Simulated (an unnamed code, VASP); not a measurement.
SiO3 in VASP and in the unnamed code

```
Si O
1.0
    -1.61575    1.61575    3.60920
     1.61575   -1.61575    3.60920
     1.61575    1.61575   -3.60920
Si O
1 3
Direct
  0.00000 0.00000 0.00000
  0.50000 0.50000 0.00000
  0.25000 0.75000 0.50000
  0.75000 0.25000 0.50000
```

Alike in both runs: task single point; functional PBE; k mesh 8 × 8 × 8; occupations gaussian, width 0.1 eV; collinear spin.

```csv
,VASP,unnamed code
version,VASP 6.6.1,unnamed code
potentials or method,"VASP PAW PBE potentials, release 64 (Si, O)","scalar-relativistic, plane waves, PAW"
plane-wave cutoff (eV),600,420
valence electrons in the cell,22,22
```

VASP gave:

- gap on the k mesh at the Fermi level (eV): none
- pressure (GPa): -16.4
- traceless stress, the component that is largest in VASP (GPa): 3.10
- net moment per atom (μB): 0.51
- size of the moment on the site where the two differ most (μB): 0.72

**Question.** Estimate the unnamed code's values.

**Answer.** gap on the k mesh at the Fermi level (eV): none; pressure (GPa): -16.3; traceless stress, the component that is largest in VASP (GPa): 3.15; net moment per atom (μB): 0.51; size of the moment on the site where the two differ most (μB): 0.79.

Site moments also hang on the region over which each program counts them. A gap of «none» marks a metal or a gap that the smearing closes. The functional is the same, so the differences come from potentials, cutoffs and numerics.

Time and hardware:

|  | VASP | unnamed code |
| --- | --- | --- |
| wall time | not given | 4 s |
| run on | 1 core | 1 thread |
| processor | virtual AMD Turin | Intel Xeon 6975P-C (Granite Rapids) |
| launch command | `mpirun -np 1 vasp_std > vasp.out` | `dft run input.yaml --threads 1 --pin off --max-ram 2560MiB --backend cpu --events-out ev --progress --plain --runs-dir out` |

Each run was timed once on a host shared with other jobs, which can slow it. A time includes anything else that the run computed. The unnamed code was a development build. These times show the scale of the cost.
